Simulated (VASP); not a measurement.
Wanted: the native input for a VASP 6.6.1 run.

| Quantity | Value |
| --- | --- |
| Task | single point |
| Functional | LDA |
| Potentials or basis | VASP PAW LDA potentials, release 64 (Si) |
| Cutoff | 520 eV |
| k mesh | 8 × 8 × 1 |
| Occupations | fermi-dirac, width 0.02 eV |
| Spin | no spin polarisation |
| Dipole correction | yes |
| k mesh for the DOS | 12 × 12 × 1 |
| Occupations for the DOS | tetrahedron |
| Further INCAR settings | ALGO = Normal; EDIFF = 1e-07 |

System: Si, a slab with vacuum.

```
Si
1.0
     3.81974    0.00000    0.00000
     0.00000    3.81974    0.00000
     0.00000    0.00000   22.75240
Si
6
Direct
  0.75000 0.00000 0.35161
  0.25000 0.00000 0.41097
  0.25000 0.50000 0.47032
  0.75000 0.50000 0.52968
  0.75000 0.00000 0.58903
  0.25000 0.00000 0.64839
```

These files were run (other wordings do the same):

POSCAR

```
Si
1.0
    3.8197434381      0.0000000000      0.0000000000
    0.0000000000      3.8197434381      0.0000000000
    0.0000000000      0.0000000000     22.7524000000
Si
6
Direct
    0.7500000000      0.0000000000      0.3516109022
    0.2500000000      0.0000000000      0.4109665413
    0.2500000000      0.5000000000      0.4703221804
    0.7500000000      0.5000000000      0.5296778196
    0.7500000000      0.0000000000      0.5890334587
    0.2500000000      0.0000000000      0.6483890978
```

INCAR.step1

```
SYSTEM = Si
PREC = Accurate ; ENCUT = 520
EDIFF = 1E-7 ; ISMEAR = -1
SIGMA = 0.02 ; LREAL = .FALSE.
LASPH = .TRUE. ; NELM = 60
ALGO = Normal ; ISIF = 2
LWAVE = .FALSE. ; LCHARG = .TRUE.
LDIPOL = .TRUE. ; IDIPOL = 3
DIPOL = 0.5 0.5 0.500 ; GGA = CA
NBANDS = 21
```

KPOINTS.step1

```
Automatic mesh
0
G
  8 8 1
  0 0 0
```

INCAR.step2

```
SYSTEM = Si
PREC = Accurate ; ENCUT = 520
EDIFF = 1E-7 ; ISMEAR = -5
SIGMA = 0.02 ; LREAL = .FALSE.
LASPH = .TRUE. ; NELM = 60
ALGO = Normal ; ISIF = 2
LWAVE = .FALSE. ; LCHARG = .FALSE.
LDIPOL = .TRUE. ; IDIPOL = 3
DIPOL = 0.5 0.5 0.500 ; GGA = CA
LORBIT = 11 ; NEDOS = 2001
ICHARG = 11
```

KPOINTS.step2

```
Automatic mesh
0
G
  12 12 1
  0 0 0
```

Potentials or basis: VASP PAW LDA potentials, release 64 (Si).

Command:

```bash
$ cat potpaw_LDA.64/Si/POTCAR > POTCAR
$ cp INCAR.step1 INCAR
$ cp KPOINTS.step1 KPOINTS
$ mpirun -np 1 vasp_std > vasp.out
$ cp INCAR.step2 INCAR
$ cp KPOINTS.step2 KPOINTS
$ mpirun -np 1 vasp_std > vasp.out
```

It gave:

The valence electrons inside the program's atomic spheres are Si 1.60, 1.71, 1.70 (each value once).

Run time: 10 min on 1 thread of Intel(R) Xeon(R) Platinum 8375C CPU @ 2.90GHz (Ice Lake) (shared host), peak memory 0.36 GiB.
